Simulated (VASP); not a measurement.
# Al4Si in VASP: single point with LDA

Aim: the single point of Al4Si with LDA.

Program: VASP 6.6.1. These are calculated values, not measurements. Logs are shortened: lines on timing, memory, paths and dates and some standing lists are left out, and cuts for length are marked.

### 1 The cell of the first run

The cell holds a slab with vacuum, 5 atoms: a = 2.817 Å, b = 3.983 Å, c = 21.633 Å, α = 90.00°, β = 90.00°, γ = 90.00°.

### 2 Single point, LDA

INCAR

```
SYSTEM = Al4Si
PREC     = Accurate       ! precision mode
ENCUT    = 520            ! plane-wave cutoff, eV
EDIFF    = 1E-6           ! SCF threshold, eV
ISMEAR   = -1             ! smearing method
SIGMA    = 0.08           ! smearing width, eV
LREAL    = .FALSE.        ! projectors in reciprocal space
LASPH    = .TRUE.         ! aspherical terms in the spheres
NELM     = 100            ! most SCF steps
ALGO     = Normal         ! electronic algorithm
ISIF     = 2              ! what is computed and relaxed
LWAVE    = .FALSE.        ! write WAVECAR
LCHARG   = .FALSE.        ! write CHGCAR
LDIPOL   = .TRUE.       
IDIPOL   = 3            
DIPOL    = 0.5 0.5 0.500
NBANDS   = 16             ! bands
```

KPOINTS

```
Automatic mesh
0
G
  14 10 1
  0 0 0
```

POSCAR

```
Al4Si
1.0
    2.8165331402      0.0000000000      0.0000000000
    0.0000000000      3.9831793658      0.0000000000
    0.0000000000      0.0000000000     21.6331000000
Si Al
1 4
Direct
    0.0000000000      0.0000000000      0.3733999872
    0.5000000000      0.5000000000      0.4349024041
    0.0000000000      0.0000000000      0.5000000000
    0.5000000000      0.5000000000      0.5650975959
    0.0000000000      0.0000000000      0.6266000129
```

Potentials or basis: VASP PAW LDA potentials, release 64 (Si, Al).

Command:

```
> cat potpaw_LDA.64/Si/POTCAR potpaw_LDA.64/Al/POTCAR > POTCAR
> mpirun -np 1 vasp_std > vasp.out
```

OUTCAR:

```text
SYSTEM = Al4Si
   PREC = Accurate
   ENCUT = 520
   EDIFF = 1E-6
   ISMEAR = -1
   LREAL = .FALSE.
   LASPH = .TRUE.
   NELM = 100
   ISIF = 2

 ion  position               nearest neighbor table
   1  0.000  0.000  0.373-   3 2.74   2 2.78   2 2.78   2 2.78   2 2.78
   2  0.500  0.500  0.435-   1 2.78   1 2.78   1 2.78   1 2.78   4 2.82   3 2.82   3 2.82   3 2.82
                             3 2.82
   3  0.000  0.000  0.500-   1 2.74   5 2.74   4 2.82   2 2.82   2 2.82   4 2.82   2 2.82   4 2.82
                             2 2.82   4 2.82
   4  0.500  0.500  0.565-   5 2.78   5 2.78   5 2.78   5 2.78   2 2.82   3 2.82   3 2.82   3 2.82
                             3 2.82
   5  0.000  0.000  0.627-   3 2.74   4 2.78   4 2.78   4 2.78   4 2.78

  LATTYP: Found a simple orthorhombic cell.
 ALAT       =     2.8165331402
 B/A-ratio  =     1.4142135624
 C/A-ratio  =     7.6807546452

  Lattice vectors:

 A1 = (   2.8165331402,   0.0000000000,   0.0000000000)
 A2 = (   0.0000000000,   3.9831793658,   0.0000000000)
 A3 = (   0.0000000000,   0.0000000000,  21.6331000000)

Analysis of symmetry for initial positions (statically):
=====================================================================
 Subroutine PRICEL returns:
 Original cell was already a primitive cell.

 Routine SETGRP: Setting up the symmetry group for a
 simple orthorhombic supercell.

 Subroutine GETGRP returns: Found  4 space group operations
 (whereof  4 operations were pure point group operations)
 out of a pool of  8 trial point group operations.

The static configuration has the point symmetry C_2v.

Analysis of symmetry for dynamics (positions and initial velocities):
=====================================================================
 Subroutine PRICEL returns:
 Original cell was already a primitive cell.

 Routine SETGRP: Setting up the symmetry group for a
 simple orthorhombic supercell.

 Subroutine GETGRP returns: Found  4 space group operations
 (whereof  4 operations were pure point group operations)
 out of a pool of  8 trial point group operations.

The dynamic configuration has the point symmetry C_2v.

 Subroutine INISYM returns: Found  4 space group operations
 (whereof  4 operations are pure point group operations),
 and found     1 'primitive' translations

----------------------------------------------------------------------------------------

                                     Primitive cell

  volume of cell :     242.6965

  direct lattice vectors                    reciprocal lattice vectors
     2.816533140  0.000000000  0.000000000     0.355046417  0.000000000  0.000000000
     0.000000000  3.983179366  0.000000000     0.000000000  0.251055729  0.000000000
     0.000000000  0.000000000 21.633100000     0.000000000  0.000000000  0.046225460

  length of vectors
     2.816533140  3.983179366 21.633100000     0.355046417  0.251055729  0.046225460

  position of ions in fractional coordinates (direct lattice)
     0.000000000  0.000000000  0.373399987
     0.500000000  0.500000000  0.434902404
     0.000000000  0.000000000  0.500000000
     0.500000000  0.500000000  0.565097596
     0.000000000  0.000000000  0.626600013

  ion indices of the primitive-cell ions
   primitive index   ion index
                 1           1
                 2           2
                 3           3
                 4           4
                 5           5

----------------------------------------------------------------------------------------

 KPOINTS: Automatic mesh

Automatic generation of k-mesh.
 Grid dimensions read from file:
 generate k-points for:   14   10    1

 Generating k-lattice:

  Cartesian coordinates                     Fractional coordinates (reciprocal lattice)
     0.025360458  0.000000000  0.000000000     0.071428571  0.000000000  0.000000000
     0.000000000  0.025105573  0.000000000     0.000000000  0.100000000  0.000000000
     0.000000000  0.000000000  0.046225460     0.000000000  0.000000000  1.000000000

  Length of vectors
     0.025360458  0.025105573  0.046225460

  Shift w.r.t. Gamma in fractional coordinates (k-lattice)
     0.000000000  0.000000000  0.000000000

 Subroutine IBZKPT returns following result:
 ===========================================

 Found     48 irreducible k-points:

 Following reciprocal coordinates:
            Coordinates               Weight
  0.000000  0.000000  0.000000      1.000000
  0.071429  0.000000  0.000000      2.000000
  0.142857  0.000000  0.000000      2.000000
  0.214286  0.000000  0.000000      2.000000
  0.285714  0.000000  0.000000      2.000000
  0.357143  0.000000  0.000000      2.000000
[... 16 lines left out ...]
  0.428571  0.200000  0.000000      4.000000
  0.500000  0.200000  0.000000      2.000000
 [... further k-points ...]
   k-points           NKPTS =     48   k-points in BZ     NKDIM =     48   number of bands    NBANDS=     16
   number of dos      NEDOS =    301   number of ions     NIONS =      5
   total plane-waves  NPLWV = 116640
   dimension x,y,z NGX =    24 NGY =   30 NGZ =  162
   dimension x,y,z NGXF=    48 NGYF=   60 NGZF=  324
   ions per type =               1   4
   NGX,Y,Z   is equivalent  to a cutoff of  14.17, 12.52, 12.45 a.u.
   NGXF,Y,Z  is equivalent  to a cutoff of  28.33, 25.04, 24.90 a.u.
 SYSTEM =  Al4Si
   PREC   = accura    normal or accurate (medium, high low for compatibility)
   ISTART =      0    job   : 0-new  1-cont  2-samecut
   ICHARG =      2    charge: 1-file 2-atom 10-const
   ISPIN  =      1    spin polarized calculation?
   LNONCOLLINEAR =      F non collinear calculations
   LSORBIT =      F    spin-orbit coupling
   LASPH  =      T    aspherical Exc in radial PAW
   ENCUT  =  520.0 eV  38.22 Ry    6.18 a.u.   5.24  7.41 40.22*2*pi/ulx,y,z
   NELM   =    100;   NELMIN=  2; NELMDL= -5     # of ELM steps
   EDIFF  = 0.1E-05   stopping-criterion for ELM
   LREAL  =      F    real-space projection
   EDIFFG = 0.1E-04   stopping-criterion for IOM
   NSW    =      0    number of steps for IOM
   IBRION =     -1    ionic relax: 0-MD 1-quasi-New 2-CG
   NFREE  =      0    steps in history (QN), initial steepest desc. (CG)
   ISIF   =      2    stress and relaxation
   ISYM   =      2    0-nonsym 1-usesym 2-fastsym
   POTIM  = 0.5000    time-step for ionic-motion
   TEBEG  =    0.0;   TEEND  =   0.0 temperature during run
   PSTRESS=    0.0 pullay stress
   NELECT =      16.0000    total number of electrons
   NUPDOWN=      -1.0000    fix difference up-down
   EMIN   =  10.00;   EMAX   =-10.00  energy-range for DOS
   EFERMI =   0.00;   METHOD = LEGACY
   ISMEAR =    -1;   SIGMA  =   0.08  broadening in eV -4-tet -1-fermi 0-gaus
   EFERMI_NEDOS =   21; number of points for ismear=-14 and -15
   IALGO  =     38    algorithm
   IMIX   =      4    mixing-type and parameters
     AMIX     =   0.40;   BMIX     =  1.00
     AMIX_MAG =   1.60;   BMIX_MAG =  1.00
  volume/ion in A,a.u.               =      48.54       327.56
  Fermi-wavevector in a.u.,A,eV,Ry     =   0.661343  1.249758  5.950849  0.437375
  Thomas-Fermi vector in A             =   1.734073
   LORBIT       =      0    0 simple, 1 ext, 2 COOP (PROOUT), +10 PAW based schemes
   GGA     = CA    functional components
   LHFCALC =     F    Hartree Fock is set to
   AEXX    =    0.0000 exact exchange contribution
   IVDW    =     0    specifies the selected vdW correction
   LEPSILON=     F    determine dielectric tensor
   LRPA    =     F    only Hartree local field effects (RPA)
 non-spin polarized calculation
  energy-cutoff  :      520.00
  volume of cell :      242.70
 maximum number of plane-waves:      6566
 NGX is ok and might be reduce to    24

 dipolmoment           0.000000      0.000000      0.035300 electrons x Angstroem

 number of electron      16.0000001 magnetization

 dipolmoment           0.000000      0.000000     -0.030628 electrons x Angstroem

 Free energy of the ion-electron system (eV)
  ---------------------------------------------------
  ext. energy  EPLUGINS =         0.00000000
  ---------------------------------------------------
  free energy    TOTEN  =       -20.83923633 eV

  energy without entropy =      -20.77985034  energy(sigma->0) =      -20.80954333

 E-fermi :  -0.1695     XC(G=0):  -4.3964

 val. band max:       -0.1749599063   @ k =   0.5000   0.3000   0.0000
 cond. band min:      -0.1620210951   @ k =   0.2143   0.2000   0.0000
 fundamental gap:      0.0129388113
 Fermi energy:        -0.1695090026

 k-point     1 :       0.0000    0.0000    0.0000
  band No.  band energies     occupation
      1     -11.4551      2.00000
      2      -9.9307      2.00000
      3      -7.1905      2.00000
      4      -4.1206      2.00000
      5      -2.9885      2.00000
      6      -1.5794      2.00000
[... 8 lines left out ...]
     15       4.4805      0.00000
     16       4.7945      0.00000

 k-point     2 :       0.0714    0.0000    0.0000
  band No.  band energies     occupation
      1     -11.3614      2.00000
      2      -9.8377      2.00000
      3      -7.0985      2.00000
      4      -4.0312      2.00000
      5      -2.9027      2.00000
      6      -1.4940      2.00000
[... 8 lines left out ...]
     15       4.4998      0.00000
     16       4.5647      0.00000

 k-point     3 :       0.1429    0.0000    0.0000
  band No.  band energies     occupation
      1     -11.0808      2.00000
      2      -9.5595      2.00000
      3      -6.8231      2.00000
      4      -3.7646      2.00000
      5      -2.6456      2.00000
      6      -1.2382      2.00000
[... 8 lines left out ...]
     15       4.2773      0.00000
     16       4.7844      0.00000
[... 362 lines left out ...]
 k-point    23 :       0.4286    0.2000    0.0000
  band No.  band energies     occupation
      1      -7.8255      2.00000
      2      -6.3759      2.00000
      3      -5.1242      2.00000
      4      -3.6971      2.00000
      5      -3.6350      2.00000
      6      -2.1761      2.00000
[... 8 lines left out ...]
     15       3.9475      0.00000
     16       4.5994      0.00000

 k-point    24 :       0.5000    0.2000    0.0000
  band No.  band energies     occupation
      1      -6.9898      2.00000
      2      -6.2519      2.00000
      3      -5.4146      2.00000
      4      -4.6519      2.00000
      5      -2.5717      2.00000
      6      -2.5522      2.00000
[... 8 lines left out ...]
     15       3.8489      0.00000
     16       4.8620      0.00000

 [... further k-points ...]

------------------------ aborting loop because EDIFF is reached ----------------------------------------

 vacuum level on the upper side and lower side of the slab       (xc-potential included)        -0.264         0.150

  FORCE on cell =-STRESS in cart. coord.  units (eV):
  Direction    XX          YY          ZZ          XY          YZ          ZX
  --------------------------------------------------------------------------------------
  -------------------------------------------------------------------------------------
  Total       -1.8326218     -2.2925385     -1.4657317      0.0000000      0.0000000      0.0000000
  in kB      -12.0981773    -15.1343486     -9.6761271      0.0000000      0.0000000      0.0000000
  external PRESSURE =     -12.3028843 kB  Pullay stress =       0.0000000 kB

 VOLUME and BASIS-vectors are now :
 -----------------------------------------------------------------------------
  energy-cutoff  :      520.00
  volume of cell :      242.70
      direct lattice vectors                 reciprocal lattice vectors
     2.816533140  0.000000000  0.000000000     0.355046417  0.000000000  0.000000000
     0.000000000  3.983179366  0.000000000     0.000000000  0.251055729  0.000000000
     0.000000000  0.000000000 21.633100000     0.000000000  0.000000000  0.046225460

 POSITION                                       TOTAL-FORCE (eV/Angst)
 -----------------------------------------------------------------------------------
      0.00000      0.00000      8.07780         0.000000      0.000000      0.799610
      1.40827      1.99159      9.40829         0.000000      0.000000     -0.568798
      0.00000      0.00000     10.81655         0.000000      0.000000     -0.180652
      1.40827      1.99159     12.22481         0.000000      0.000000     -0.048547
      0.00000      0.00000     13.55530         0.000000      0.000000     -0.001613
 -----------------------------------------------------------------------------------
    total drift:                               -0.000000     -0.000000     -0.000019

  FREE ENERGIE OF THE ION-ELECTRON SYSTEM (eV)
  ---------------------------------------------------
  free  energy   TOTEN  =       -20.8392363326 eV

  energy  without entropy=      -20.7798503367  energy(sigma->0) =      -20.80954333

 vacuum level on the upper side and lower side of the slab         3.967         4.415
```

It took 2.3 min on 1 thread of AMD EPYC 9R45 (Zen 5), shared host; peak memory 0.32 GiB.

What came out:

- Free energy: -20.8392 eV
- Largest force: 0.800 eV/Å
- Band gap on the k mesh: zero (bands 8 and 9 overlap by 2.14 eV)

Forces in eV/Å, atoms in the order of the input:
```
Si   0.000  0.000  0.800
Al   0.000  0.000 -0.569
Al   0.000  0.000 -0.181
Al   0.000  0.000 -0.049
Al   0.000  0.000 -0.002
```

Levels at points of the mesh, in eV from the Fermi level:
```tsv
k point	band 4	band 5	band 6	band 7	band 8	band 9	band 10	band 11	band 12	band 13
(0.00, 0.00, 0.00)	-3.95	-2.82	-1.41	-1.28	-1.06	0.42	1.26	1.98	3.28	4.05
(0.50, 0.00, 0.00)	-4.79	-2.66	-2.54	-0.04	0.97	1.24	1.72	2.39	2.48	3.05
(0.00, 0.50, 0.00)	-6.66	-5.31	-3.81	-2.57	-0.14	0.40	3.04	3.69	5.19	6.01
(0.50, 0.50, 0.00)	-3.79	-3.54	-3.37	-2.85	-1.36	-1.17	-0.81	0.44	0.70	1.36
```
